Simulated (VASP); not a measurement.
# Al2O3 (P-6m2) in VASP: further runs

Al2O3 is run at these levels: LDA; tasks: single point.

Program: VASP 6.6.1. These are calculated values, not measurements. Logs are shortened: lines on timing, memory, paths and dates and some standing lists are left out, and cuts for length are marked.

## Step 1: The cell of the first run

The structure is hexagonal, space group P-6m2 (No. 187). Conventional cell: a = 2.959 Å, b = 2.959 Å, c = 9.579 Å, α = 90.00°, β = 90.00°, γ = 120.00°. Within 2.4 Å of Al (site symmetry 3m) lie 6 O at 1.84 to 2.23 Å. Within 2.4 Å of O (site symmetry 3m) lie 3 Al at 1.84 Å. Within 3.0 Å of O (site symmetry -6m2) lie 6 Al at 2.23 Å and 12 O at 2.73 to 2.96 Å.

## Step 2: Single point, LDA

INCAR

```
SYSTEM = Al2O3
ALGO = Normal ; EDIFF = 1E-6
ENCUT = 600 ; GGA = CA
GGA_COMPAT = .False. ; ISIF = 2
ISMEAR = 0 ; LASPH = .True.
LCHARG = .False. ; LREAL = .False.
LWAVE = .False. ; NBANDS = 20
NELM = 120 ; PREC = Accurate
SIGMA = 0.01
```

KPOINTS

```
k-points
0
Gamma
  12 12 2
  0 0 0
```

POSCAR

```
Al2O3
1.0
    2.9592758234      0.0000000000      0.0000000000
   -1.4796373987      2.5628083243      0.0000000000
    0.0000000000      0.0000000000      9.5793748560
Al O
2 3
Direct
    0.0000000000      0.0000000000      0.1499920000
    0.0000000000      0.0000000000      0.8500080000
    0.3333333333      0.6666666667      0.2223170000
    0.6666666667      0.3333333333      0.0000000000
    0.3333333333      0.6666666667      0.7776830000
```

Potentials or basis: VASP PAW LDA potentials, release 64 (Al, O).

Started as:

```
$ cat potpaw_LDA.64/Al/POTCAR potpaw_LDA.64/O/POTCAR > POTCAR
$ mpirun -np 1 vasp_std > vasp.out
```

OUTCAR:

```text
SYSTEM = Al2O3
   EDIFF = 1E-6
   ENCUT = 600
   GGA = CA
   ISIF = 2
   ISMEAR = 0
   LASPH = .True.
   LREAL = .False.
   NELM = 120
   PREC = Accurate

 ion  position               nearest neighbor table
   1  0.000  0.000  0.150-   3 1.84   3 1.84   3 1.84   4 2.23   4 2.23   4 2.23   2 2.87
   2  0.000  0.000  0.850-   5 1.84   5 1.84   5 1.84   4 2.23   4 2.23   4 2.23   1 2.87
   3  0.333  0.667  0.222-   1 1.84   1 1.84   1 1.84
   4  0.667  0.333  0.000-   1 2.23   2 2.23   1 2.23   2 2.23   1 2.23   2 2.23
   5  0.333  0.667  0.778-   2 1.84   2 1.84   2 1.84

  LATTYP: Found a hexagonal cell.
 ALAT       =     2.9592758234
 C/A-ratio  =     3.2370672515

  Lattice vectors:

 A1 = (   2.9592758234,   0.0000000000,   0.0000000000)
 A2 = (  -1.4796373987,   2.5628083243,   0.0000000000)
 A3 = (   0.0000000000,   0.0000000000,   9.5793748560)

Analysis of symmetry for initial positions (statically):
=====================================================================
 Subroutine PRICEL returns:
 Original cell was already a primitive cell.

 Routine SETGRP: Setting up the symmetry group for a
 hexagonal supercell.

 Subroutine GETGRP returns: Found 12 space group operations
 (whereof 12 operations were pure point group operations)
 out of a pool of 24 trial point group operations.

The static configuration has the point symmetry D_3h.

Analysis of symmetry for dynamics (positions and initial velocities):
=====================================================================
 Subroutine PRICEL returns:
 Original cell was already a primitive cell.

 Routine SETGRP: Setting up the symmetry group for a
 hexagonal supercell.

 Subroutine GETGRP returns: Found 12 space group operations
 (whereof 12 operations were pure point group operations)
 out of a pool of 24 trial point group operations.

The dynamic configuration has the point symmetry D_3h.

 Subroutine INISYM returns: Found 12 space group operations
 (whereof 12 operations are pure point group operations),
 and found     1 'primitive' translations

----------------------------------------------------------------------------------------

                                     Primitive cell

  volume of cell :      72.6505

  direct lattice vectors                    reciprocal lattice vectors
     2.959275823  0.000000000  0.000000000     0.337920512  0.195098409  0.000000000
    -1.479637399  2.562808324  0.000000000     0.000000000  0.390196953  0.000000000
     0.000000000  0.000000000  9.579374856     0.000000000  0.000000000  0.104390946

  length of vectors
     2.959275823  2.959275813  9.579374856     0.390196952  0.390196953  0.104390946

  position of ions in fractional coordinates (direct lattice)
     0.000000000  0.000000000  0.149992000
     0.000000000  0.000000000  0.850008000
     0.333333333  0.666666667  0.222317000
     0.666666667  0.333333333  0.000000000
     0.333333333  0.666666667  0.777683000

  ion indices of the primitive-cell ions
   primitive index   ion index
                 1           1
                 2           2
                 3           3
                 4           4
                 5           5

----------------------------------------------------------------------------------------

 KPOINTS: k-points

Automatic generation of k-mesh.
 Grid dimensions read from file:
 generate k-points for:   12   12    2

 Generating k-lattice:

  Cartesian coordinates                     Fractional coordinates (reciprocal lattice)
     0.028160043  0.016258201  0.000000000     0.083333333  0.000000000  0.000000000
     0.000000000  0.032516413  0.000000000     0.000000000  0.083333333  0.000000000
     0.000000000  0.000000000  0.052195473     0.000000000  0.000000000  0.500000000

  Length of vectors
     0.032516413  0.032516413  0.052195473

  Shift w.r.t. Gamma in fractional coordinates (k-lattice)
     0.000000000  0.000000000  0.000000000

 Subroutine IBZKPT returns following result:
 ===========================================

 Found     38 irreducible k-points:

 Following reciprocal coordinates:
            Coordinates               Weight
  0.000000  0.000000  0.000000      1.000000
  0.083333  0.000000  0.000000      6.000000
  0.166667  0.000000  0.000000      6.000000
  0.250000  0.000000  0.000000      6.000000
  0.333333  0.000000  0.000000      6.000000
  0.416667  0.000000  0.000000      6.000000
[... 16 lines left out ...]
  0.250000  0.000000  0.500000      6.000000
  0.333333  0.000000  0.500000      6.000000
 [... further k-points ...]
   k-points           NKPTS =     38   k-points in BZ     NKDIM =     38   number of bands    NBANDS=     20
   number of dos      NEDOS =    301   number of ions     NIONS =      5
   total plane-waves  NPLWV =  46080
   dimension x,y,z NGX =    24 NGY =   24 NGZ =   80
   dimension x,y,z NGXF=    48 NGYF=   48 NGZF=  160
   ions per type =               2   3
   NGX,Y,Z   is equivalent  to a cutoff of  13.48, 13.48, 13.88 a.u.
   NGXF,Y,Z  is equivalent  to a cutoff of  26.97, 26.97, 27.77 a.u.
 SYSTEM =  Al2O3
   PREC   = accura    normal or accurate (medium, high low for compatibility)
   ISTART =      0    job   : 0-new  1-cont  2-samecut
   ICHARG =      2    charge: 1-file 2-atom 10-const
   ISPIN  =      1    spin polarized calculation?
   LNONCOLLINEAR =      F non collinear calculations
   LSORBIT =      F    spin-orbit coupling
   LASPH  =      T    aspherical Exc in radial PAW
   ENCUT  =  600.0 eV  44.10 Ry    6.64 a.u.   5.91  5.91 19.13*2*pi/ulx,y,z
   NELM   =    120;   NELMIN=  2; NELMDL= -5     # of ELM steps
   EDIFF  = 0.1E-05   stopping-criterion for ELM
   LREAL  =      F    real-space projection
   EDIFFG = 0.1E-04   stopping-criterion for IOM
   NSW    =      0    number of steps for IOM
   IBRION =     -1    ionic relax: 0-MD 1-quasi-New 2-CG
   NFREE  =      0    steps in history (QN), initial steepest desc. (CG)
   ISIF   =      2    stress and relaxation
   ISYM   =      2    0-nonsym 1-usesym 2-fastsym
   POTIM  = 0.5000    time-step for ionic-motion
   TEBEG  =    0.0;   TEEND  =   0.0 temperature during run
   PSTRESS=    0.0 pullay stress
   NELECT =      24.0000    total number of electrons
   NUPDOWN=      -1.0000    fix difference up-down
   EMIN   =  10.00;   EMAX   =-10.00  energy-range for DOS
   EFERMI =   0.00;   METHOD = LEGACY
   ISMEAR =     0;   SIGMA  =   0.01  broadening in eV -4-tet -1-fermi 0-gaus
   EFERMI_NEDOS =   21; number of points for ismear=-14 and -15
   IALGO  =     38    algorithm
   IMIX   =      4    mixing-type and parameters
     AMIX     =   0.40;   BMIX     =  1.00
     AMIX_MAG =   1.60;   BMIX_MAG =  1.00
  volume/ion in A,a.u.               =      14.53        98.05
  Fermi-wavevector in a.u.,A,eV,Ry     =   1.131703  2.138608 17.425674  1.280751
  Thomas-Fermi vector in A             =   2.268402
   LORBIT       =      0    0 simple, 1 ext, 2 COOP (PROOUT), +10 PAW based schemes
   GGA     = CA    functional components
   LHFCALC =     F    Hartree Fock is set to
   AEXX    =    0.0000 exact exchange contribution
   IVDW    =     0    specifies the selected vdW correction
   LEPSILON=     F    determine dielectric tensor
   LRPA    =     F    only Hartree local field effects (RPA)
 non-spin polarized calculation
 Gauss-broadening in eV      SIGMA  =   0.01
  energy-cutoff  :      600.00
  volume of cell :       72.65
 maximum number of plane-waves:      2450
 NGX is ok and might be reduce to    24

 number of electron      23.9999998 magnetization

 Free energy of the ion-electron system (eV)
  ---------------------------------------------------
  ext. energy  EPLUGINS =         0.00000000
  ---------------------------------------------------
  free energy    TOTEN  =       -39.73833365 eV

  energy without entropy =      -39.73833365  energy(sigma->0) =      -39.73833365

 E-fermi :   0.1401     XC(G=0):  -8.6003

 val. band max:        0.0738271203   @ k =   0.1667   0.0000   0.0000
 cond. band min:       4.1682188046   @ k =   0.0000   0.0000   0.0000
 fundamental gap:      4.0943916844
 Fermi energy:         0.1400659998

 k-point     1 :       0.0000    0.0000    0.0000
  band No.  band energies     occupation
      1     -17.8729      2.00000
      2     -17.0264      2.00000
      3     -15.8741      2.00000
      4      -4.6129      2.00000
      5      -1.9662      2.00000
      6      -1.3321      2.00000
[... 12 lines left out ...]
     19      13.9369      0.00000
     20      13.9437      0.00000

 k-point     2 :       0.0833    0.0000    0.0000
  band No.  band energies     occupation
      1     -17.7953      2.00000
      2     -16.9682      2.00000
      3     -15.8457      2.00000
      4      -4.5676      2.00000
      5      -2.1345      2.00000
      6      -1.5712      2.00000
[... 12 lines left out ...]
     19      13.2444      0.00000
     20      14.1075      0.00000

 k-point     3 :       0.1667    0.0000    0.0000
  band No.  band energies     occupation
      1     -17.5715      2.00000
      2     -16.8044      2.00000
      3     -15.7713      2.00000
      4      -4.4836      2.00000
      5      -2.7821      2.00000
      6      -2.1664      2.00000
[... 12 lines left out ...]
     19      12.5770      0.00000
     20      13.6019      0.00000

 k-point     4 :       0.2500    0.0000    0.0000
  band No.  band energies     occupation
      1     -17.2308      2.00000
      2     -16.5679      2.00000
      3     -15.6833      2.00000
      4      -4.5534      2.00000
      5      -3.7566      2.00000
      6      -2.8683      2.00000
[... 429 lines left out ...]
 k-point    23 :       0.2500    0.0000    0.5000
  band No.  band energies     occupation
      1     -17.2307      2.00000
      2     -16.5681      2.00000
      3     -15.6832      2.00000
      4      -4.5539      2.00000
      5      -3.7550      2.00000
      6      -2.8658      2.00000
[... 12 lines left out ...]
     19      12.0457      0.00000
     20      13.0859      0.00000

 k-point    24 :       0.3333    0.0000    0.5000
  band No.  band energies     occupation
      1     -16.8265      2.00000
      2     -16.3143      2.00000
      3     -15.6302      2.00000
      4      -4.9173      2.00000
      5      -4.6780      2.00000
      6      -3.4967      2.00000
[... 12 lines left out ...]
     19      12.1481      0.00000
     20      13.3154      0.00000

 [... further k-points ...]

------------------------ aborting loop because EDIFF is reached ----------------------------------------

  FORCE on cell =-STRESS in cart. coord.  units (eV):
  Direction    XX          YY          ZZ          XY          YZ          ZX
  --------------------------------------------------------------------------------------
  -------------------------------------------------------------------------------------
  Total       -7.8680682     -7.8680700     -4.8684108     -0.0000016      0.0000000     -0.0000000
  in kB     -173.5161722   -173.5162107   -107.3640936     -0.0000347      0.0000000     -0.0000000
  external PRESSURE =    -151.4654922 kB  Pullay stress =       0.0000000 kB

 VOLUME and BASIS-vectors are now :
 -----------------------------------------------------------------------------
  energy-cutoff  :      600.00
  volume of cell :       72.65
      direct lattice vectors                 reciprocal lattice vectors
     2.959275823  0.000000000  0.000000000     0.337920512  0.195098409  0.000000000
    -1.479637399  2.562808324  0.000000000     0.000000000  0.390196953  0.000000000
     0.000000000  0.000000000  9.579374856     0.000000000  0.000000000  0.104390946

 POSITION                                       TOTAL-FORCE (eV/Angst)
 -----------------------------------------------------------------------------------
      0.00000      0.00000      1.43683        -0.000000      0.000000      0.228595
      0.00000      0.00000      8.14255        -0.000000     -0.000000     -0.228595
      0.00000      1.70854      2.12966         0.000000     -0.000000     -1.263680
      1.47964      0.85427      0.00000        -0.000000     -0.000000      0.000000
      0.00000      1.70854      7.44972         0.000000     -0.000000      1.263680
 -----------------------------------------------------------------------------------
    total drift:                                0.000023     -0.000013      0.000000

  FREE ENERGIE OF THE ION-ELECTRON SYSTEM (eV)
  ---------------------------------------------------
  free  energy   TOTEN  =       -39.7383336475 eV

  energy  without entropy=      -39.7383336475  energy(sigma->0) =      -39.73833365
```

Run time: 38 s. Hardware: 1 thread of Intel Xeon 8481C, shared host; peak memory 0.19 GiB.

What came out:

- Free energy: -39.7383 eV
- Pressure: -15.1 GPa
- Largest force: 1.264 eV/Å
- Band gap on the k mesh: 4.09 eV (least direct gap 4.30 eV)

Forces on the atoms (eV/Å):
```
Al   0.000  0.000  0.229
Al   0.000  0.000 -0.229
O    0.000  0.000 -1.264
O    0.000  0.000  0.000
O    0.000  0.000  1.264
```

Levels at points of the mesh, in eV from the valence-band top:
```csv
k point,band 10,band 11,band 12,band 13,band 14,band 15
"(0.00, 0.00, 0.00)",-0.47,-0.47,-0.21,4.09,6.89,7.00
"(0.50, 0.00, 0.00)",-0.90,-0.75,-0.53,7.12,7.89,8.36
"(0.00, 0.00, 0.50)",-0.47,-0.47,-0.25,4.19,6.46,7.29
"(0.50, 0.00, 0.50)",-0.90,-0.75,-0.52,7.13,7.87,8.40
```

Caveat: the stress differs along the axes, from -17 to -11 GPa; forces of over 1 eV/Å act on the atoms, so gaps and moduli don't describe the material at rest.

## Step 3: Single point, LDA

This run uses another cell than the first one, of 14.17 Å³/atom.

INCAR

```
PREC = Accurate
ENCUT = 600
EDIFF = 1E-6
ISMEAR = 0
SIGMA = 0.01
LREAL = F
LASPH = T
NELM = 120
ALGO = Normal
ISIF = 2
LWAVE = F
LCHARG = F
NBANDS = 20
GGA_COMPAT = F
```

KPOINTS

```
Automatic mesh
0
Gamma
  12 12 2
```

Edit POSCAR of step 2 so:

```diff
@@ -2,5 +2,5 @@
 1.0
-    2.9592758234      0.0000000000      0.0000000000
-   -1.4796373987      2.5628083243      0.0000000000
-    0.0000000000      0.0000000000      9.5793748560
+    2.9347163855      0.0000000000      0.0000000000
+   -1.4673576840      2.5415392248      0.0000000000
+    0.0000000000      0.0000000000      9.4998743038
 Al O
```

Potentials or basis: VASP PAW LDA potentials, release 64 (Al, O).

Started as:

```
$ cat potpaw_LDA.64/Al/POTCAR potpaw_LDA.64/O/POTCAR > POTCAR
$ mpirun -np 1 vasp_std > vasp.out
```

Run time: 56 s. Hardware: 1 thread of Intel Xeon 8481C, shared host; peak memory 0.19 GiB.

It converged, with:

```yaml
Free_energy: -39.8910 eV
Pressure: -12.7 GPa
Largest_force: 1.037 eV/Å
Band_gap_on_the_k_mesh: 4.30 eV (least direct gap 4.52 eV)
```

Forces on the atoms (eV/Å):
```
Al   0.000  0.000  0.168
Al   0.000  0.000 -0.168
O    0.000  0.000 -1.037
O    0.000  0.000  0.000
O    0.000  0.000  1.037
```

Stress tensor (GPa, compression positive):
```
-14.46   0.00   0.00
  0.00 -14.46   0.00
  0.00   0.00  -9.15
```

Levels at points of the mesh, in eV from the valence-band top:
```
           k point  band 10  band 11  band 12  band 13  band 14  band 15
(0.00, 0.00, 0.00)    -0.49    -0.49    -0.22     4.30     7.13     7.15
(0.50, 0.00, 0.00)    -0.93    -0.77    -0.54     7.29     8.13     8.52
(0.00, 0.00, 0.50)    -0.49    -0.49    -0.26     4.40     6.64     7.47
(0.50, 0.00, 0.50)    -0.93    -0.77    -0.53     7.30     8.10     8.56
```

Caveat: the stress differs along the axes, from -14 to -9 GPa; forces of over 1 eV/Å act on the atoms, so gaps and moduli don't describe the material at rest.
